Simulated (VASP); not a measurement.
# FeRu (P-6m2) in VASP: further runs

Runs on FeRu. Level: LDA. Tasks: single point.

Everything below comes from runs of VASP 6.6.1. Logs are shortened: lines on timing, memory, paths and dates and some standing lists are left out, and cuts for length are marked.

### 1 The cell of the first run

The structure is hexagonal, space group P-6m2 (No. 187). Conventional cell: a = 2.589 Å, b = 2.589 Å, c = 3.987 Å, α = 90.00°, β = 90.00°, γ = 120.00°. Fe (site symmetry -6m2) has 6 Ru at 2.49 Å and 6 Fe at 2.59 Å within 3.3 Å. Ru (site symmetry -6m2) has 6 Fe at 2.49 Å and 6 Ru at 2.59 Å within 3.3 Å.

### 2 Single point, LDA (11.57 Å³/atom)

File INCAR:

```
PREC = Accurate
ENCUT = 520
EDIFF = 1E-6
ISMEAR = -1
SIGMA = 0.05
LREAL = False
LASPH = True
NELM = 80
ALGO = Normal
ISIF = 2
LWAVE = False
LCHARG = False
NBANDS = 18
```

File KPOINTS:

```
regular mesh
0
Gamma
  12 12 7
```

File POSCAR:

```
FeRu
1.0
    2.5888515596      0.0000000000      0.0000000000
   -1.2944257798      2.2420112172      0.0000000000
    0.0000000000      0.0000000000      3.9871378285
Fe Ru
1 1
Direct
    0.0000000000      0.0000000000      0.5000000000
    0.6666666667      0.3333333333      0.0000000000
```

Potentials or basis: VASP PAW LDA potentials, release 64 (Fe, Ru_pv).

The run is started by

```console
> cat potpaw_LDA.64/Fe/POTCAR potpaw_LDA.64/Ru_pv/POTCAR > POTCAR
> mpirun -np 1 vasp_std > vasp.out
```

OUTCAR:

```text
PREC = Accurate
   ENCUT = 520
   EDIFF = 1E-6
   ISMEAR = -1
   LREAL = False
   LASPH = True
   NELM = 80
   ISIF = 2

 ion  position               nearest neighbor table
   1  0.000  0.000  0.500-   2 2.49   2 2.49   2 2.49   2 2.49   2 2.49   2 2.49
   2  0.667  0.333  0.000-   1 2.49   1 2.49   1 2.49   1 2.49   1 2.49   1 2.49

  LATTYP: Found a hexagonal cell.
 ALAT       =     2.5888515596
 C/A-ratio  =     1.5401183640

  Lattice vectors:

 A1 = (   2.5888515596,   0.0000000000,   0.0000000000)
 A2 = (  -1.2944257798,   2.2420112172,   0.0000000000)
 A3 = (   0.0000000000,   0.0000000000,   3.9871378285)

Analysis of symmetry for initial positions (statically):
=====================================================================
 Subroutine PRICEL returns:
 Original cell was already a primitive cell.

 Routine SETGRP: Setting up the symmetry group for a
 hexagonal supercell.

 Subroutine GETGRP returns: Found 12 space group operations
 (whereof 12 operations were pure point group operations)
 out of a pool of 24 trial point group operations.

The static configuration has the point symmetry D_3h.

Analysis of symmetry for dynamics (positions and initial velocities):
=====================================================================
 Subroutine PRICEL returns:
 Original cell was already a primitive cell.

 Routine SETGRP: Setting up the symmetry group for a
 hexagonal supercell.

 Subroutine GETGRP returns: Found 12 space group operations
 (whereof 12 operations were pure point group operations)
 out of a pool of 24 trial point group operations.

The dynamic configuration has the point symmetry D_3h.

 Subroutine INISYM returns: Found 12 space group operations
 (whereof 12 operations are pure point group operations),
 and found     1 'primitive' translations

----------------------------------------------------------------------------------------

                                     Primitive cell

  volume of cell :      23.1423

  direct lattice vectors                    reciprocal lattice vectors
     2.588851560  0.000000000  0.000000000     0.386271664  0.223014049  0.000000000
    -1.294425780  2.242011217  0.000000000     0.000000000  0.446028098  0.000000000
     0.000000000  0.000000000  3.987137828     0.000000000  0.000000000  0.250806479

[... 66 lines left out ...]
   number of dos      NEDOS =    301   number of ions     NIONS =      2
   total plane-waves  NPLWV =  12000
   dimension x,y,z NGX =    20 NGY =   20 NGZ =   30
   dimension x,y,z NGXF=    40 NGYF=   40 NGZF=   60
   ions per type =               1   1
   NGX,Y,Z   is equivalent  to a cutoff of  12.84, 12.84, 12.51 a.u.
   NGXF,Y,Z  is equivalent  to a cutoff of  25.69, 25.69, 25.02 a.u.
 SYSTEM =  unknown system
   PREC   = accura    normal or accurate (medium, high low for compatibility)
   ISTART =      0    job   : 0-new  1-cont  2-samecut
   ICHARG =      2    charge: 1-file 2-atom 10-const
   ISPIN  =      1    spin polarized calculation?
   LNONCOLLINEAR =      F non collinear calculations
   LSORBIT =      F    spin-orbit coupling
   LASPH  =      T    aspherical Exc in radial PAW
   ENCUT  =  520.0 eV  38.22 Ry    6.18 a.u.   4.81  4.81  7.41*2*pi/ulx,y,z
   NELM   =     80;   NELMIN=  2; NELMDL= -5     # of ELM steps
   EDIFF  = 0.1E-05   stopping-criterion for ELM
   LREAL  =      F    real-space projection
[... 7 lines left out ...]
   TEBEG  =    0.0;   TEEND  =   0.0 temperature during run
   PSTRESS=    0.0 pullay stress
   NELECT =      22.0000    total number of electrons
   NUPDOWN=      -1.0000    fix difference up-down
   EMIN   =  10.00;   EMAX   =-10.00  energy-range for DOS
   EFERMI =   0.00;   METHOD = LEGACY
   ISMEAR =    -1;   SIGMA  =   0.05  broadening in eV -4-tet -1-fermi 0-gaus
   EFERMI_NEDOS =   21; number of points for ismear=-14 and -15
   IALGO  =     38    algorithm
   IMIX   =      4    mixing-type and parameters
     AMIX     =   0.40;   BMIX     =  1.00
     AMIX_MAG =   1.60;   BMIX_MAG =  1.00
  volume/ion in A,a.u.               =      11.57        78.09
  Fermi-wavevector in a.u.,A,eV,Ry     =   1.609708  3.041906 35.254853  2.591159
  Thomas-Fermi vector in A             =   2.705375
   LORBIT       =      0    0 simple, 1 ext, 2 COOP (PROOUT), +10 PAW based schemes
   GGA     = CA    functional components
   LHFCALC =     F    Hartree Fock is set to
   AEXX    =    0.0000 exact exchange contribution
   IVDW    =     0    specifies the selected vdW correction
   LEPSILON=     F    determine dielectric tensor
   LRPA    =     F    only Hartree local field effects (RPA)
 non-spin polarized calculation
  energy-cutoff  :      520.00
  volume of cell :       23.14
 maximum number of plane-waves:       640
 NGX is ok and might be reduce to    20
   NGX =  9   NGY =  9   NGZ = 15

 number of electron      22.0000005 magnetization

 Free energy of the ion-electron system (eV)
  ---------------------------------------------------
  ext. energy  EPLUGINS =         0.00000000
  ---------------------------------------------------
  free energy    TOTEN  =       -19.92940962 eV

  energy without entropy =      -19.91239226  energy(sigma->0) =      -19.92090094

 E-fermi :  10.5900     XC(G=0): -14.3939

 val. band max:       10.5890655245   @ k =   0.1667   0.0833   0.2857
 cond. band min:      10.5963191216   @ k =   0.3333   0.0833   0.2857
 fundamental gap:      0.0072535971
 Fermi energy:        10.5899698638

 k-point     1 :       0.0000    0.0000    0.0000
  band No.  band energies     occupation
      1     -32.3971      2.00000
      2     -31.7828      2.00000
      3     -31.7828      2.00000
      4       2.0422      2.00000
      5       4.4743      2.00000
      6       7.9641      2.00000
[... 481 lines left out ...]
      5       5.3700      2.00000
      6       6.2283      2.00000
[... 10 lines left out ...]
     17      21.4166      0.00000
     18      23.1977      0.00000

 [... further k-points ...]
[... 5 lines left out ...]
  --------------------------------------------------------------------------------------
  -------------------------------------------------------------------------------------
  Total       -0.2791906     -0.2791906     -0.1135976      0.0000000     -0.0000000     -0.0000000
  in kB      -19.3288109    -19.3288109     -7.8645437      0.0000000     -0.0000000     -0.0000000
  external PRESSURE =     -15.5073885 kB  Pullay stress =       0.0000000 kB

 VOLUME and BASIS-vectors are now :
 -----------------------------------------------------------------------------
  energy-cutoff  :      520.00
  volume of cell :       23.14
      direct lattice vectors                 reciprocal lattice vectors
     2.588851560  0.000000000  0.000000000     0.386271664  0.223014049  0.000000000
    -1.294425780  2.242011217  0.000000000     0.000000000  0.446028098  0.000000000
     0.000000000  0.000000000  3.987137828     0.000000000  0.000000000  0.250806479

 POSITION                                       TOTAL-FORCE (eV/Angst)
 -----------------------------------------------------------------------------------
      0.00000      0.00000      1.99357         0.000000      0.000000      0.000000
      1.29443      0.74734      0.00000        -0.000000     -0.000000      0.000000
 -----------------------------------------------------------------------------------
    total drift:                               -0.000000      0.000000      0.000000

  FREE ENERGIE OF THE ION-ELECTRON SYSTEM (eV)
  ---------------------------------------------------
  free  energy   TOTEN  =       -19.9294096182 eV

  energy  without entropy=      -19.9123922634  energy(sigma->0) =      -19.92090094
```

Wall time 55 s (1 thread of Intel Xeon 8259CL, shared host); peak memory 0.15 GiB.

Results:

- Free energy: -19.9294 eV
- Pressure: -1.6 GPa
- Band gap on the k mesh: zero (bands 11 and 12 overlap by 2.06 eV)

Levels at points of the mesh, in eV from the Fermi level:
| k point | band 8 | band 9 | band 10 | band 11 | band 12 | band 13 | band 14 | band 15 |
| --- | --- | --- | --- | --- | --- | --- | --- | --- |
| (0.00, 0.00, 0.00) | -1.66 | -1.26 | -1.26 | -1.23 | -1.23 | 1.11 | 1.11 | 1.34 |
| (0.50, 0.00, 0.00) | -2.04 | -1.54 | -1.07 | 0.59 | 1.62 | 2.25 | 3.15 | 6.15 |

Caveat: an empty level that is flat over the whole mesh can mark a ghost state of the potentials, or a narrow d or f band; the run has no spin polarisation.

(Part 1 of 2 ends here.)
